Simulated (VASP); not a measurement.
# Si19Ge5O48 (P1) in VASP: single point with PBEsol

Aim: the single point of Si19Ge5O48 with PBEsol.

Program: VASP 6.6.1. These are calculated values, not measurements. Logs are shortened: lines on timing, memory, paths and dates and some standing lists are left out, and cuts for length are marked.

### 1 The cell of the first run

The typed cell holds 72 atoms: a = 9.925 Å, b = 9.909 Å, c = 10.945 Å, α = 90.00°, β = 90.00°, γ = 120.00°.

### 2 Single point, PBEsol

INCAR

```
SYSTEM = Si19Ge5O48
ALGO = Normal
EDIFF = 1E-6
ENCUT = 600
GGA = PS
GGA_COMPAT = .False.
ISIF = 2
ISMEAR = -1
LASPH = .True.
LCHARG = .False.
LREAL = Auto
LWAVE = .False.
NBANDS = 259
NELM = 120
PREC = Accurate
SIGMA = 0.05
```

KPOINTS

```
Automatic mesh
0
Gamma
  1 1 1
  0.5 0.5 0.5
```

POSCAR

```
Si19Ge5O48
1.0
    9.9247371831      0.0045139416      0.0000000000
   -4.9584589032      8.5792897116      0.0000000000
    0.0000000000      0.0000000000     10.9446960714
Si Ge O
19 5 48
Direct
    0.2259670000      0.0000860000      0.1659450000
    0.2388010000      0.0078710000      0.6673900000
    0.2344840000      0.4980680000      0.1667930000
    0.7377660000      0.0005670000      0.1679260000
    0.7257510000      0.9883360000      0.6704570000
    0.7338820000      0.5021000000      0.1656880000
    0.7329500000      0.5032300000      0.6651320000
    0.0091980000      0.2291750000      0.3342380000
    0.9937050000      0.7372630000      0.3312870000
    0.0009940000      0.7390030000      0.8290570000
    0.5040150000      0.2372430000      0.8355140000
    0.4969440000      0.7361210000      0.3322650000
    0.4994480000      0.7278200000      0.8355470000
    0.2705310000      0.2686620000      0.0010770000
    0.2709280000      0.2668150000      0.5003940000
    0.2630250000      0.7748510000      0.4967740000
    0.7650390000      0.2650260000      0.0043560000
    0.7696420000      0.7685950000      0.9981310000
    0.7597250000      0.7654600000      0.4990640000
    0.2297900000      0.5010180000      0.6638310000
    0.9945190000      0.2246340000      0.8346810000
    0.5015840000      0.2292510000      0.3320050000
    0.2635720000      0.7648180000      0.9987420000
    0.7732590000      0.2624840000      0.5033080000
    0.2088150000      0.1439680000      0.1134680000
    0.2085050000      0.1433800000      0.6132680000
    0.1944620000      0.6284330000      0.1164530000
    0.2026590000      0.6497940000      0.6084860000
    0.7058870000      0.1330780000      0.1105480000
    0.6998140000      0.1295520000      0.6239750000
    0.7114840000      0.6385850000      0.1054590000
    0.7018110000      0.6355870000      0.6067550000
    0.3506810000      0.0541890000      0.2773810000
    0.3708050000      0.0763300000      0.7738780000
    0.3684030000      0.5736150000      0.2708190000
    0.3577120000      0.5608190000      0.7884240000
    0.8699700000      0.0705020000      0.2747820000
    0.8480280000      0.0434000000      0.7842260000
    0.8604570000      0.5716590000      0.2760360000
    0.8647430000      0.5793290000      0.7702970000
    0.4391980000      0.2945370000      0.4556470000
    0.4332250000      0.2949110000      0.9448280000
    0.4210810000      0.7952600000      0.4360680000
    0.4429100000      0.7991430000      0.9452880000
    0.9507070000      0.2914640000      0.4493480000
    0.9321080000      0.2975600000      0.9528500000
    0.9211700000      0.7963200000      0.4376630000
    0.9323960000      0.7972310000      0.9395520000
    0.1458830000      0.2002580000      0.3882070000
    0.1460500000      0.2014730000      0.8889130000
    0.1303960000      0.7150990000      0.3913530000
    0.1299550000      0.6971810000      0.8794210000
    0.6470770000      0.1903610000      0.3779050000
    0.6375740000      0.2081940000      0.8946890000
    0.6271110000      0.7055700000      0.3943710000
    0.6388940000      0.7057080000      0.8905920000
    0.0771820000      0.3603190000      0.2276950000
    0.0469960000      0.3524210000      0.7105260000
    0.0614070000      0.8635650000      0.2199900000
    0.0762740000      0.8737430000      0.7251720000
    0.5652910000      0.3703210000      0.2175560000
    0.5753210000      0.3682800000      0.7283180000
    0.5752540000      0.8675940000      0.2263530000
    0.5609680000      0.8472040000      0.7199610000
    0.2927590000      0.4313330000      0.0549370000
    0.3012580000      0.4359610000      0.5459460000
    0.2881460000      0.9406070000      0.0520390000
    0.2952790000      0.9392740000      0.5554180000
    0.7937290000      0.4278160000      0.0617450000
    0.7949420000      0.4380960000      0.5546110000
    0.7954730000      0.9294400000      0.0587470000
    0.7886130000      0.9285860000      0.5574140000
```

Potentials or basis: VASP PAW PBE potentials, release 64 (Si, Ge_d, O).

Run with:

```console
$ cat potpaw_PBE.64/Si/POTCAR potpaw_PBE.64/Ge_d/POTCAR potpaw_PBE.64/O/POTCAR > POTCAR
$ mpirun -np 1 vasp_std > vasp.out
```

OUTCAR:

```text
SYSTEM = Si19Ge5O48
   EDIFF = 1E-6
   ENCUT = 600
   GGA = PS
   ISIF = 2
   ISMEAR = -1
   LASPH = .True.
   LREAL = Auto
   NELM = 120
   PREC = Accurate

 ion  position               nearest neighbor table
   1  0.226  0.000  0.166-  25 1.62  59 1.62  33 1.63  67 1.63  14 3.06   9 3.06
   2  0.239  0.008  0.667-  60 1.62  34 1.63  26 1.63  68 1.63  15 3.03  16 3.07  11 3.08  10 3.08

   3  0.234  0.498  0.167-  57 1.62  35 1.62  27 1.63  65 1.63  14 3.07  12 3.08   8 3.08
   4  0.738  0.001  0.168-  63 1.62  29 1.62  71 1.63  37 1.63  17 3.07  12 3.09  18 3.09   8 3.10

   5  0.726  0.988  0.670-  64 1.62  72 1.62  30 1.63  38 1.63  13 3.03  19 3.04
   6  0.734  0.502  0.166-  31 1.62  69 1.62  61 1.63  39 1.63   9 3.06  17 3.08  18 3.09
   7  0.733  0.503  0.665-  40 1.62  62 1.62  32 1.62  70 1.63  19 3.07  10 3.09  11 3.10
   8  0.009  0.229  0.334-  57 1.62  37 1.62  49 1.63  45 1.63  15 3.04   3 3.08   4 3.10
   9  0.994  0.737  0.331-  51 1.62  39 1.62  47 1.62  59 1.63   6 3.06   1 3.06  19 3.08  16 3.09
[... 66 lines left out ...]
  71  0.795  0.929  0.059-  18 1.62   4 1.63
  72  0.789  0.929  0.557-  19 1.62   5 1.62

  Warning from LATTYP: Monoclinic adjustment (A1->A3, A2->A1, A3->A2)!
  Warning from LATTYP: Got some problem with cell dimensions!
  Tried to take original basis but could not verify dimensions!
  LATTYP: Found a simple monoclinic cell.
 ALAT       =     9.9091133130
 B/A-ratio  =     1.1045081155
 C/A-ratio  =     1.0007893698
 COS(beta)  =    -0.4988178656

  Lattice vectors:

 A1 = (  -4.9584589032,   8.5792897116,   0.0000000000)
 A2 = (   0.0000000000,   0.0000000000, -10.9446960714)
 A3 = (  -4.9662782799,  -8.5838036532,   0.0000000000)

Analysis of symmetry for initial positions (statically):
=====================================================================
 Subroutine PRICEL returns:
 Original cell was already a primitive cell.

 Routine SETGRP: Setting up the symmetry group for a
 simple monoclinic supercell.

 Subroutine GETGRP returns: Found  1 space group operations
 (whereof  1 operations were pure point group operations)
 out of a pool of  4 trial point group operations.

The static configuration has the point symmetry C_1 .

Analysis of symmetry for dynamics (positions and initial velocities):
=====================================================================
 Subroutine PRICEL returns:
 Original cell was already a primitive cell.

 Routine SETGRP: Setting up the symmetry group for a
 simple monoclinic supercell.

 Subroutine GETGRP returns: Found  1 space group operations
 (whereof  1 operations were pure point group operations)
 out of a pool of  4 trial point group operations.

The dynamic configuration has the point symmetry C_1 .

 Subroutine INISYM returns: Found  1 space group operations
 (whereof  1 operations are pure point group operations),
 and found     1 'primitive' translations

----------------------------------------------------------------------------------------

                                     Primitive cell

  volume of cell :     932.1551

  direct lattice vectors                    reciprocal lattice vectors
     9.924737183  0.004513942  0.000000000     0.100731857  0.058218662  0.000000000
    -4.958458903  8.579289712  0.000000000    -0.000052999  0.116529134  0.000000000
     0.000000000  0.000000000 10.944696071     0.000000000  0.000000000  0.091368458

  length of vectors
     9.924738210  9.909113313 10.944696071     0.116345690  0.116529147  0.091368458

  position of ions in fractional coordinates (direct lattice)
     0.225967000  0.000086000  0.165945000
     0.238801000  0.007871000  0.667390000
     0.234484000  0.498068000  0.166793000
     0.737766000  0.000567000  0.167926000
     0.725751000  0.988336000  0.670457000
     0.733882000  0.502100000  0.165688000
[... 64 lines left out ...]
     0.795473000  0.929440000  0.058747000
     0.788613000  0.928586000  0.557414000

  ion indices of the primitive-cell ions
   primitive index   ion index
                 1           1
                 2           2
                 3           3
                 4           4
                 5           5
                 6           6
[... 64 lines left out ...]
                71          71
                72          72

----------------------------------------------------------------------------------------

 KPOINTS: Automatic mesh

Automatic generation of k-mesh.
 Grid dimensions read from file:
 generate k-points for:    1    1    1

 Generating k-lattice:

  Cartesian coordinates                     Fractional coordinates (reciprocal lattice)
     0.100731857  0.058218662  0.000000000     1.000000000  0.000000000  0.000000000
    -0.000052999  0.116529134  0.000000000     0.000000000  1.000000000  0.000000000
     0.000000000  0.000000000  0.091368458     0.000000000  0.000000000  1.000000000

  Length of vectors
     0.116345690  0.116529147  0.091368458

  Shift w.r.t. Gamma in fractional coordinates (k-lattice)
     0.500000000  0.500000000  0.500000000

 Subroutine IBZKPT returns following result:
 ===========================================

 Found      1 irreducible k-points:

 Following reciprocal coordinates:
            Coordinates               Weight
  0.500000  0.500000  0.500000      1.000000
   k-points           NKPTS =      1   k-points in BZ     NKDIM =      1   number of bands    NBANDS=    259
   number of dos      NEDOS =    301   number of ions     NIONS =     72
   total plane-waves  NPLWV = 576000
   dimension x,y,z NGX =    80 NGY =   80 NGZ =   90
   dimension x,y,z NGXF=   160 NGYF=  160 NGZF=  180
   ions per type =              19   5  48
   NGX,Y,Z   is equivalent  to a cutoff of  13.40, 13.42, 13.67 a.u.
   NGXF,Y,Z  is equivalent  to a cutoff of  26.80, 26.84, 27.34 a.u.
 SYSTEM =  Si19Ge5O48
   PREC   = accura    normal or accurate (medium, high low for compatibility)
   ISTART =      0    job   : 0-new  1-cont  2-samecut
   ICHARG =      2    charge: 1-file 2-atom 10-const
   ISPIN  =      1    spin polarized calculation?
   LNONCOLLINEAR =      F non collinear calculations
   LSORBIT =      F    spin-orbit coupling
   LASPH  =      T    aspherical Exc in radial PAW
   ENCUT  =  600.0 eV  44.10 Ry    6.64 a.u.  19.82 19.79 21.86*2*pi/ulx,y,z
   NELM   =    120;   NELMIN=  2; NELMDL= -5     # of ELM steps
   EDIFF  = 0.1E-05   stopping-criterion for ELM
   LREAL  =      T    real-space projection
   EDIFFG = 0.1E-04   stopping-criterion for IOM
   NSW    =      0    number of steps for IOM
   IBRION =     -1    ionic relax: 0-MD 1-quasi-New 2-CG
   NFREE  =      0    steps in history (QN), initial steepest desc. (CG)
   ISIF   =      2    stress and relaxation
   ISYM   =      2    0-nonsym 1-usesym 2-fastsym
   POTIM  = 0.5000    time-step for ionic-motion
   TEBEG  =    0.0;   TEEND  =   0.0 temperature during run
   PSTRESS=    0.0 pullay stress
   NELECT =     434.0000    total number of electrons
   NUPDOWN=      -1.0000    fix difference up-down
   EMIN   =  10.00;   EMAX   =-10.00  energy-range for DOS
   EFERMI =   0.00;   METHOD = LEGACY
   ISMEAR =    -1;   SIGMA  =   0.05  broadening in eV -4-tet -1-fermi 0-gaus
   EFERMI_NEDOS =   21; number of points for ismear=-14 and -15
   IALGO  =     38    algorithm
   IMIX   =      4    mixing-type and parameters
     AMIX     =   0.40;   BMIX     =  1.00
     AMIX_MAG =   1.60;   BMIX_MAG =  1.00
  volume/ion in A,a.u.               =      12.95        87.37
  Fermi-wavevector in a.u.,A,eV,Ry     =   1.268845  2.397770 21.904950  1.609968
  Thomas-Fermi vector in A             =   2.401918
   LORBIT       =      0    0 simple, 1 ext, 2 COOP (PROOUT), +10 PAW based schemes
   GGA     = PS    functional components
   LHFCALC =     F    Hartree Fock is set to
   AEXX    =    0.0000 exact exchange contribution
   IVDW    =     0    specifies the selected vdW correction
   LEPSILON=     F    determine dielectric tensor
   LRPA    =     F    only Hartree local field effects (RPA)
 non-spin polarized calculation
  energy-cutoff  :      600.00
  volume of cell :      932.16
 maximum number of plane-waves:     31152
 NGX is ok and might be reduce to    80
   NGX = 39   NGY = 39   NGZ = 43

 number of electron     433.9999980 magnetization

 Free energy of the ion-electron system (eV)
  ---------------------------------------------------
  ext. energy  EPLUGINS =         0.00000000
  ---------------------------------------------------
  free energy    TOTEN  =      -570.02535806 eV

  energy without entropy =     -570.02535806  energy(sigma->0) =     -570.02535806

 E-fermi :   2.0905     XC(G=0):  -9.4909

 val. band max:        0.8043730439   @ k =   0.5000   0.5000   0.5000
 cond. band min:       6.2535953232   @ k =   0.5000   0.5000   0.5000
 fundamental gap:      5.4492222793
 Fermi energy:         2.0905067171

 k-point     1 :       0.5000    0.5000    0.5000
  band No.  band energies     occupation
      1     -22.4325      2.00000
      2     -22.4231      2.00000
      3     -22.3530      2.00000
      4     -22.3448      2.00000
      5     -22.3341      2.00000
      6     -22.3314      2.00000
[... 221 lines left out ...]
    228       9.1303      0.00000
    229       9.3280      0.00000
 [bands above 229 left out]

------------------------ aborting loop because EDIFF is reached ----------------------------------------

  FORCE on cell =-STRESS in cart. coord.  units (eV):
  Direction    XX          YY          ZZ          XY          YZ          ZX
  --------------------------------------------------------------------------------------
  -------------------------------------------------------------------------------------
  Total        0.8283233      0.7958291      0.9310902      0.0426299     -0.9671830      0.6427135
  in kB        1.4237123      1.3678617      1.6003470      0.0732718     -1.6623828      1.1046884
  external PRESSURE =       1.4639737 kB  Pullay stress =       0.0000000 kB

 VOLUME and BASIS-vectors are now :
 -----------------------------------------------------------------------------
  energy-cutoff  :      600.00
  volume of cell :      932.16
      direct lattice vectors                 reciprocal lattice vectors
     9.924737183  0.004513942  0.000000000     0.100731857  0.058218662  0.000000000
    -4.958458903  8.579289712  0.000000000    -0.000052999  0.116529134  0.000000000
     0.000000000  0.000000000 10.944696071     0.000000000  0.000000000  0.091368458

 POSITION                                       TOTAL-FORCE (eV/Angst)
 -----------------------------------------------------------------------------------
      2.24224      0.00176      1.81622        -0.035506     -0.003410     -0.001495
      2.33101      0.06861      7.30438        -0.011406      0.001065      0.000746
     -0.14246      4.27413      1.82550        -0.006682     -0.007263      0.000255
      7.31932      0.00819      1.83790        -0.013639     -0.003826      0.005587
      2.30226      8.48250      7.33795        -0.015485     -0.001496      0.000886
      4.79394      4.31097      1.81340        -0.009939      0.008345     -0.000967
[... 64 lines left out ...]
      3.28627      7.97753      0.64297         0.002011      0.016012     -0.011100
      3.22242      7.97017      6.10073         0.001171      0.020195     -0.009149
 -----------------------------------------------------------------------------------
    total drift:                               -0.002028      0.005931     -0.007336

  FREE ENERGIE OF THE ION-ELECTRON SYSTEM (eV)
  ---------------------------------------------------
  free  energy   TOTEN  =      -570.0253580614 eV

  energy  without entropy=     -570.0253580614  energy(sigma->0) =     -570.02535806
```

Run time: 24 min. Hardware: 1 thread of AMD EPYC 7R13, shared host; peak memory 1.2 GiB.

What came out:

- Free energy: -570.0254 eV
- Pressure: 0.1 GPa
- Largest force: 0.118 eV/Å
- Band gap on the k mesh: 5.45 eV

Forces in eV/Å, atoms in the order of the input:
```
Si  -0.036 -0.003 -0.001
Si  -0.011  0.001  0.001
Si  -0.007 -0.007  0.000
Si  -0.014 -0.004  0.006
Si  -0.015 -0.001  0.001
Si  -0.010  0.008 -0.001
Si  -0.023 -0.006  0.002
Si   0.008 -0.023 -0.011
Si   0.009 -0.017  0.000
Si   0.001 -0.007 -0.011
Si   0.009 -0.014  0.003
Si   0.003 -0.009  0.002
Si   0.013 -0.016 -0.004
Si   0.016  0.022  0.007
Si   0.000  0.006 -0.006
Si   0.012  0.022 -0.021
Si  -0.007  0.002  0.007
Si   0.011  0.019 -0.001
Si   0.008  0.012 -0.005
Ge  -0.022  0.013 -0.010
Ge   0.018 -0.019  0.012
Ge   0.003 -0.018  0.001
Ge   0.006  0.018  0.003
Ge   0.015  0.031  0.010
O   -0.017  0.012  0.012
O   -0.021  0.008  0.013
O   -0.030  0.089 -0.071
O    0.048 -0.084  0.061
O   -0.017  0.010  0.008
O   -0.024  0.085 -0.065
O   -0.012  0.006  0.010
O   -0.019  0.010  0.012
O    0.050  0.075  0.062
O    0.004 -0.018  0.008
O    0.000 -0.015  0.005
O   -0.058 -0.063 -0.066
O    0.001 -0.016  0.005
O    0.045  0.072  0.061
O    0.000 -0.016  0.010
O    0.000 -0.018  0.009
O    0.088 -0.019 -0.067
O    0.017  0.008  0.010
O    0.012  0.006  0.007
O   -0.090 -0.001  0.059
O   -0.087 -0.003  0.060
O    0.091 -0.022 -0.070
O    0.014  0.013  0.009
O    0.020  0.012  0.010
O    0.020 -0.013 -0.013
O   -0.094 -0.003 -0.059
O    0.013 -0.007 -0.006
O    0.092  0.019  0.071
O   -0.019  0.031  0.021
O    0.013 -0.006 -0.008
O    0.014 -0.012 -0.007
O    0.017 -0.008 -0.010
O   -0.016 -0.005 -0.008
O    0.034 -0.001  0.025
O   -0.017 -0.009 -0.013
O   -0.015 -0.009 -0.005
O   -0.028 -0.090  0.069
O   -0.015 -0.008 -0.007
O   -0.013 -0.009 -0.008
O   -0.019 -0.008 -0.016
O   -0.003  0.020 -0.010
O   -0.065  0.068  0.068
O    0.049 -0.082 -0.062
O    0.000  0.022 -0.008
O   -0.001  0.016 -0.009
O    0.047 -0.080 -0.056
O    0.002  0.016 -0.011
O    0.001  0.020 -0.009
```

Levels at points of the mesh, in eV from the valence-band top:
| k point | band 214 | band 215 | band 216 | band 217 | band 218 | band 219 | band 220 | band 221 |
| --- | --- | --- | --- | --- | --- | --- | --- | --- |
| (0.50, 0.50, 0.50) | -0.11 | -0.05 | -0.03 | 0.00 | 5.45 | 5.60 | 6.13 | 6.53 |

Caveat: the k points lie up to 0.73 Å⁻¹ apart; the PAW data sets were made with another functional, which shifts forces and pressure a little; a shifted mesh leaves out Γ, where band edges can lie.
